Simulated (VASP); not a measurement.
# Ti4Ge3 (P-43m) in VASP: single point with PBE

Aim: the single point of Ti4Ge3 with PBE.

All numbers are computed with VASP 6.6.1; they aren't measurements. Logs are shortened: lines on timing, memory, paths and dates and some standing lists are left out, and cuts for length are marked.

### 1 The cell of the first run

It takes space group P-43m (No. 215, cubic). The conventional cell has a = 5.306 Å, b = 5.306 Å, c = 5.306 Å, α = 90.00°, β = 90.00°, γ = 90.00°. Within 3.4 Å of Ti (site symmetry 3m) lie 3 Ge at 2.55 Å and 3 Ti at 2.80 Å. Within 3.4 Å of Ge (site symmetry -42m) lie 4 Ti at 2.55 Å.

The cell was generated, and may not be a known phase.

### 2 Single point, PBE

INCAR

```
  PREC = Accurate
  ENCUT = 500
  EDIFF = 1E-6
  ISMEAR = 0
  SIGMA = 0.2
  LREAL = False
  LASPH = True
  NELM = 120
  ALGO = Normal
  ISIF = 2
  LWAVE = False
  LCHARG = False
  GGA = PE
  NBANDS = 54
  GGA_COMPAT = False
```

KPOINTS

```
regular mesh
0
Gamma
  3 3 3
```

POSCAR

```
Ti4Ge3
1.0
    5.3055089003      0.0000000000      0.0000000000
    0.0000000000      5.3055089003      0.0000000000
    0.0000000000      0.0000000000      5.3055089003
Ti Ge
4 3
Direct
    0.6864534119      0.3135465881      0.3135465881
    0.3135465881      0.6864534119      0.3135465881
    0.3135465881      0.3135465881      0.6864534119
    0.6864534119      0.6864534119      0.6864534119
    0.0000000000      0.0000000000      0.5000000000
    0.5000000000      0.0000000000      0.0000000000
    0.0000000000      0.5000000000      0.0000000000
```

Potentials or basis: VASP PAW PBE potentials, release 64 (Ti_sv, Ge_d).

Launch:

```sh
> cat potpaw_PBE.64/Ti_sv/POTCAR potpaw_PBE.64/Ge_d/POTCAR > POTCAR
> mpirun -np 1 vasp_std > vasp.out
```

OUTCAR:

```text
PREC = Accurate
   ENCUT = 500
   EDIFF = 1E-6
   ISMEAR = 0
   LREAL = False
   LASPH = True
   NELM = 120
   ISIF = 2
   GGA = PE

 ion  position               nearest neighbor table
   1  0.686  0.314  0.314-   5 2.55   6 2.55   7 2.55   2 2.80   3 2.80   4 2.80
   2  0.314  0.686  0.314-   5 2.55   6 2.55   7 2.55   1 2.80   3 2.80   4 2.80
   3  0.314  0.314  0.686-   5 2.55   6 2.55   7 2.55   1 2.80   2 2.80   4 2.80
   4  0.686  0.686  0.686-   5 2.55   6 2.55   7 2.55   1 2.80   2 2.80   3 2.80
   5  0.000  0.000  0.500-   1 2.55   2 2.55   3 2.55   4 2.55
   6  0.500  0.000  0.000-   1 2.55   2 2.55   3 2.55   4 2.55
   7  0.000  0.500  0.000-   1 2.55   2 2.55   3 2.55   4 2.55

  LATTYP: Found a simple cubic cell.
 ALAT       =     5.3055089003

  Lattice vectors:

 A1 = (   5.3055089003,   0.0000000000,   0.0000000000)
 A2 = (   0.0000000000,   5.3055089003,   0.0000000000)
 A3 = (   0.0000000000,   0.0000000000,   5.3055089003)

Analysis of symmetry for initial positions (statically):
=====================================================================
 Subroutine PRICEL returns:
 Original cell was already a primitive cell.

 Routine SETGRP: Setting up the symmetry group for a
 simple cubic supercell.

 Subroutine GETGRP returns: Found 24 space group operations
 (whereof 24 operations were pure point group operations)
 out of a pool of 48 trial point group operations.

The static configuration has the point symmetry T_d .

Analysis of symmetry for dynamics (positions and initial velocities):
=====================================================================
 Subroutine PRICEL returns:
 Original cell was already a primitive cell.

 Routine SETGRP: Setting up the symmetry group for a
 simple cubic supercell.

 Subroutine GETGRP returns: Found 24 space group operations
 (whereof 24 operations were pure point group operations)
 out of a pool of 48 trial point group operations.

The dynamic configuration has the point symmetry T_d .

 Subroutine INISYM returns: Found 24 space group operations
 (whereof 24 operations are pure point group operations),
 and found     1 'primitive' translations

----------------------------------------------------------------------------------------

                                     Primitive cell

  volume of cell :     149.3417

  direct lattice vectors                    reciprocal lattice vectors
     5.305508900  0.000000000  0.000000000     0.188483333  0.000000000  0.000000000
     0.000000000  5.305508900  0.000000000     0.000000000  0.188483333  0.000000000
     0.000000000  0.000000000  5.305508900     0.000000000  0.000000000  0.188483333

  length of vectors
     5.305508900  5.305508900  5.305508900     0.188483333  0.188483333  0.188483333

  position of ions in fractional coordinates (direct lattice)
     0.686453412  0.313546588  0.313546588
     0.313546588  0.686453412  0.313546588
     0.313546588  0.313546588  0.686453412
     0.686453412  0.686453412  0.686453412
     0.000000000  0.000000000  0.500000000
     0.500000000  0.000000000  0.000000000
     0.000000000  0.500000000  0.000000000

  ion indices of the primitive-cell ions
   primitive index   ion index
                 1           1
                 2           2
                 3           3
                 4           4
                 5           5
                 6           6
                 7           7

----------------------------------------------------------------------------------------

 KPOINTS: regular mesh

Automatic generation of k-mesh.
 Grid dimensions read from file:
 generate k-points for:    3    3    3

 Generating k-lattice:

  Cartesian coordinates                     Fractional coordinates (reciprocal lattice)
     0.062827778  0.000000000  0.000000000     0.333333333  0.000000000  0.000000000
     0.000000000  0.062827778  0.000000000     0.000000000  0.333333333  0.000000000
     0.000000000  0.000000000  0.062827778     0.000000000  0.000000000  0.333333333

  Length of vectors
     0.062827778  0.062827778  0.062827778

  Shift w.r.t. Gamma in fractional coordinates (k-lattice)
     0.000000000  0.000000000  0.000000000

 Subroutine IBZKPT returns following result:
 ===========================================

 Found      4 irreducible k-points:

 Following reciprocal coordinates:
            Coordinates               Weight
  0.000000  0.000000  0.000000      1.000000
  0.333333  0.000000  0.000000      6.000000
  0.333333  0.333333  0.000000     12.000000
  0.333333  0.333333  0.333333      8.000000
   k-points           NKPTS =      4   k-points in BZ     NKDIM =      4   number of bands    NBANDS=     54
   number of dos      NEDOS =    301   number of ions     NIONS =      7
   total plane-waves  NPLWV =  64000
   dimension x,y,z NGX =    40 NGY =   40 NGZ =   40
   dimension x,y,z NGXF=    80 NGYF=   80 NGZF=   80
   ions per type =               4   3
   NGX,Y,Z   is equivalent  to a cutoff of  12.53, 12.53, 12.53 a.u.
   NGXF,Y,Z  is equivalent  to a cutoff of  25.07, 25.07, 25.07 a.u.
 SYSTEM =  unknown system
   PREC   = accura    normal or accurate (medium, high low for compatibility)
   ISTART =      0    job   : 0-new  1-cont  2-samecut
   ICHARG =      2    charge: 1-file 2-atom 10-const
   ISPIN  =      1    spin polarized calculation?
   LNONCOLLINEAR =      F non collinear calculations
   LSORBIT =      F    spin-orbit coupling
   LASPH  =      T    aspherical Exc in radial PAW
   ENCUT  =  500.0 eV  36.75 Ry    6.06 a.u.   9.67  9.67  9.67*2*pi/ulx,y,z
   NELM   =    120;   NELMIN=  2; NELMDL= -5     # of ELM steps
   EDIFF  = 0.1E-05   stopping-criterion for ELM
   LREAL  =      F    real-space projection
   EDIFFG = 0.1E-04   stopping-criterion for IOM
   NSW    =      0    number of steps for IOM
   IBRION =     -1    ionic relax: 0-MD 1-quasi-New 2-CG
   NFREE  =      0    steps in history (QN), initial steepest desc. (CG)
   ISIF   =      2    stress and relaxation
   ISYM   =      2    0-nonsym 1-usesym 2-fastsym
   POTIM  = 0.5000    time-step for ionic-motion
   TEBEG  =    0.0;   TEEND  =   0.0 temperature during run
   PSTRESS=    0.0 pullay stress
   NELECT =      90.0000    total number of electrons
   NUPDOWN=      -1.0000    fix difference up-down
   EMIN   =  10.00;   EMAX   =-10.00  energy-range for DOS
   EFERMI =   0.00;   METHOD = LEGACY
   ISMEAR =     0;   SIGMA  =   0.20  broadening in eV -4-tet -1-fermi 0-gaus
   EFERMI_NEDOS =   21; number of points for ismear=-14 and -15
   IALGO  =     38    algorithm
   IMIX   =      4    mixing-type and parameters
     AMIX     =   0.40;   BMIX     =  1.00
     AMIX_MAG =   1.60;   BMIX_MAG =  1.00
  volume/ion in A,a.u.               =      21.33       143.97
  Fermi-wavevector in a.u.,A,eV,Ry     =   1.382808  2.613129 26.016497  1.912159
  Thomas-Fermi vector in A             =   2.507465
   LORBIT       =      0    0 simple, 1 ext, 2 COOP (PROOUT), +10 PAW based schemes
   GGA     = PE    functional components
   LHFCALC =     F    Hartree Fock is set to
   AEXX    =    0.0000 exact exchange contribution
   IVDW    =     0    specifies the selected vdW correction
   LEPSILON=     F    determine dielectric tensor
   LRPA    =     F    only Hartree local field effects (RPA)
 non-spin polarized calculation
 Gauss-broadening in eV      SIGMA  =   0.20
  energy-cutoff  :      500.00
  volume of cell :      149.34
 maximum number of plane-waves:      3812
 NGX is ok and might be reduce to    40

 number of electron      89.9999975 magnetization

 Free energy of the ion-electron system (eV)
  ---------------------------------------------------
  ext. energy  EPLUGINS =         0.00000000
  ---------------------------------------------------
  free energy    TOTEN  =       -42.19509897 eV

  energy without entropy =      -42.05589425  energy(sigma->0) =      -42.12549661

 E-fermi :   5.3910     XC(G=0): -10.3787

 val. band max:        5.3019876152   @ k =   0.3333   0.3333   0.0000
 cond. band min:       5.4287929030   @ k =   0.3333   0.3333   0.3333
 fundamental gap:      0.1268052878
 Fermi energy:         5.3910181492

 k-point     1 :       0.0000    0.0000    0.0000
  band No.  band energies     occupation
      1     -51.2780      2.00000
      2     -51.2138      2.00000
      3     -51.2138      2.00000
      4     -51.2138      2.00000
      5     -27.7097      2.00000
      6     -27.6183      2.00000
[... 46 lines left out ...]
     53       7.2561      0.00000
     54       7.2594      0.00000

 k-point     2 :       0.3333    0.0000    0.0000
  band No.  band energies     occupation
      1     -51.2772      2.00000
      2     -51.2146      2.00000
      3     -51.2138      2.00000
      4     -51.2138      2.00000
      5     -27.7083      2.00000
      6     -27.6289      2.00000
[... 46 lines left out ...]
     53       7.3246      0.00000
     54       7.4607      0.00000

 k-point     3 :       0.3333    0.3333    0.0000
  band No.  band energies     occupation
      1     -51.2765      2.00000
      2     -51.2145      2.00000
      3     -51.2145      2.00000
      4     -51.2138      2.00000
      5     -27.7076      2.00000
      6     -27.6323      2.00000
[... 46 lines left out ...]
     53       7.2768      0.00000
     54       7.3467      0.00000

 k-point     4 :       0.3333    0.3333    0.3333
  band No.  band energies     occupation
      1     -51.2759      2.00000
      2     -51.2145      2.00000
      3     -51.2145      2.00000
      4     -51.2145      2.00000
      5     -27.7076      2.00000
      6     -27.6379      2.00000
[... 46 lines left out ...]
     53       7.1485      0.00000
     54       7.4724      0.00000

------------------------ aborting loop because EDIFF is reached ----------------------------------------

  FORCE on cell =-STRESS in cart. coord.  units (eV):
  Direction    XX          YY          ZZ          XY          YZ          ZX
  --------------------------------------------------------------------------------------
  -------------------------------------------------------------------------------------
  Total       -0.0439211     -0.0439211     -0.0439211      0.0000000     -0.0000000      0.0000000
  in kB       -0.4711974     -0.4711974     -0.4711974      0.0000000     -0.0000000      0.0000000
  external PRESSURE =      -0.4711974 kB  Pullay stress =       0.0000000 kB

 VOLUME and BASIS-vectors are now :
 -----------------------------------------------------------------------------
  energy-cutoff  :      500.00
  volume of cell :      149.34
      direct lattice vectors                 reciprocal lattice vectors
     5.305508900  0.000000000  0.000000000     0.188483333  0.000000000  0.000000000
     0.000000000  5.305508900  0.000000000     0.000000000  0.188483333  0.000000000
     0.000000000  0.000000000  5.305508900     0.000000000  0.000000000  0.188483333

 POSITION                                       TOTAL-FORCE (eV/Angst)
 -----------------------------------------------------------------------------------
      3.64198      1.66352      1.66352         0.006013     -0.006013     -0.006013
      1.66352      3.64198      1.66352        -0.006013      0.006013     -0.006013
      1.66352      1.66352      3.64198        -0.006013     -0.006013      0.006013
      3.64198      3.64198      3.64198         0.006013      0.006013      0.006013
      0.00000      0.00000      2.65275         0.000000      0.000000      0.000000
      2.65275      0.00000      0.00000         0.000000     -0.000000      0.000000
      0.00000      2.65275      0.00000         0.000000     -0.000000      0.000000
 -----------------------------------------------------------------------------------
    total drift:                                0.000000      0.000000      0.000000

  FREE ENERGIE OF THE ION-ELECTRON SYSTEM (eV)
  ---------------------------------------------------
  free  energy   TOTEN  =       -42.1950989746 eV

  energy  without entropy=      -42.0558942517  energy(sigma->0) =      -42.12549661
```

Run time: 48 s. Hardware: 1 thread of AMD EPYC (Zen 3), shared host; peak memory 0.21 GiB.

What came out:

```
Free energy            : -42.1951 eV
Pressure               : 0.0 GPa
Largest force          : 0.010 eV/Å
Band gap on the k mesh : zero (bands 45 and 46 overlap by 0.28 eV)
```

Forces in eV/Å, atoms in the order of the input:
```
Ti   0.006 -0.006 -0.006
Ti  -0.006  0.006 -0.006
Ti  -0.006 -0.006  0.006
Ti   0.006  0.006  0.006
Ge   0.000  0.000  0.000
Ge   0.000  0.000  0.000
Ge   0.000  0.000  0.000
```

Caveat: the k points lie up to 0.39 Å⁻¹ apart.

The gap in the log of VASP goes by the Fermi energy; the results here count the filled bands.